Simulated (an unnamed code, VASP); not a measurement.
**Ga3BSb2 in VASP and in the unnamed code**

```
CELL_PARAMETERS angstrom
3.02443 0.00000 0.00000
0.00000 3.02443 0.00000
0.00000 0.00000 13.54247
ATOMIC_POSITIONS crystal
Ga 0.50000 0.50000 0.09826
Ga 0.50000 0.50000 0.50000
Ga 0.50000 0.50000 0.90174
B 0.00000 0.00000 0.00000
Sb 0.00000 0.00000 0.30165
Sb 0.00000 0.00000 0.69835
```

Change from the starting cell: species swapped into the Al3Ni2Pt type (P4/mmm, No. 123).

Alike in both runs: functional PBE; k mesh 6 × 6 × 2; occupations gaussian, width 0.1 eV; no spin polarisation.

The unnamed code relaxed the structure, and its values are those at the end. VASP's run is a single point on that final structure, the one shown.

|  | VASP | unnamed code |
| --- | --- | --- |
| version | VASP 6.6.1 | unnamed code |
| potentials or method | VASP PAW PBE potentials, release 64 (Ga_d, B, Sb) | scalar-relativistic, plane waves, PAW |
| plane-wave cutoff (eV) | 520 | 420 |
| valence electrons in the cell | 52 | 72 |

The unnamed code gave:

```
gap on the k mesh at the Fermi level (eV) : none
pressure (GPa)                            : 0.2
rms of the force components (eV/Å)        : 0.006
```

What did VASP give for the same quantities?

gap on the k mesh at the Fermi level (eV): none; pressure (GPa): 0.2; rms of the force components (eV/Å): 0.010.

A gap of «none» marks a metal or a gap that the smearing closes. With one functional, cell and mesh, what is left measures potentials, basis and numerics. VASP's potentials hold 52 valence electrons a cell and the unnamed code's 72, so a difference there can come from the potentials and not from the codes.

Neither program's run includes spin-orbit coupling.

How long it took:

- unnamed code: 56 s of wall time on 1 thread of an AMD EPYC 9R45 (Zen 5), started by `dft run input.yaml --threads 1 --pin off --max-ram 2560MiB --backend cpu --events-out ev --progress --plain --runs-dir out`.

Each time is that of a single run on a shared host, so it is rough. The unnamed code's time covers its whole relaxation, of 19 steps. The unnamed code was a development build.
